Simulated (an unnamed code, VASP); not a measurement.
# One calculation of Sr2HfO2, two programs

```
CELL_PARAMETERS angstrom
4.36866 0.00000 0.00000
0.00000 4.36866 0.00000
0.00000 0.00000 6.08759
ATOMIC_POSITIONS crystal
Sr 0.00000 0.00000 0.00000
Sr 0.50000 0.50000 0.00000
Hf 0.50000 0.50000 0.50000
O 0.00000 0.00000 0.61135
O 0.00000 0.00000 0.38865
```

Alike in both runs: task relaxation of cell and atoms; functional PBE; k mesh 4 × 4 × 4; occupations gaussian, width 0.1 eV; no spin polarisation.

```csv
,VASP,unnamed code
version,VASP 6.6.1,unnamed code
potentials or method,"VASP PAW PBE potentials, release 64 (Sr_sv, Hf_pv, O), cutoff 600 eV","scalar-relativistic, plane waves, PAW"
valence electrons in the cell,42,58
```

|  | VASP | unnamed code | unnamed code less VASP |
| --- | --- | --- | --- |
| gap on the k mesh at the Fermi level, each at its own relaxed structure (eV) | none | none | - |
| relaxed volume (Å³/atom) | 27.45 | 27.19 | -0.259 |
| relaxed cell length with the largest relative difference (Å) | 4.729 | 4.710 | -0.0186 |

A gap of «none» marks a metal or a gap that the smearing closes. VASP's potentials hold 42 valence electrons a cell and the unnamed code's 58, so a difference there can come from the potentials and not from the codes.

Spin-orbit coupling is off throughout. Noted on VASP's run: the volume moved by over 15 %.

How long it took:

|  | VASP | unnamed code |
| --- | --- | --- |
| wall time | not given | 39 s |
| run on | 1 core | 1 thread |
| processor | AMD EPYC 7R43 (Zen 3) | Arm Neoverse V1 |
| launch command | `mpirun -np 1 vasp_std > vasp.out` | `dft run input.yaml --threads 1 --pin off --max-ram 2048MiB --backend cpu --events-out ev --progress --plain --runs-dir out` |

Each run was timed once on a shared host, so it is rough. The unnamed code's time covers its whole relaxation, of 7 steps. The unnamed code was a development build.
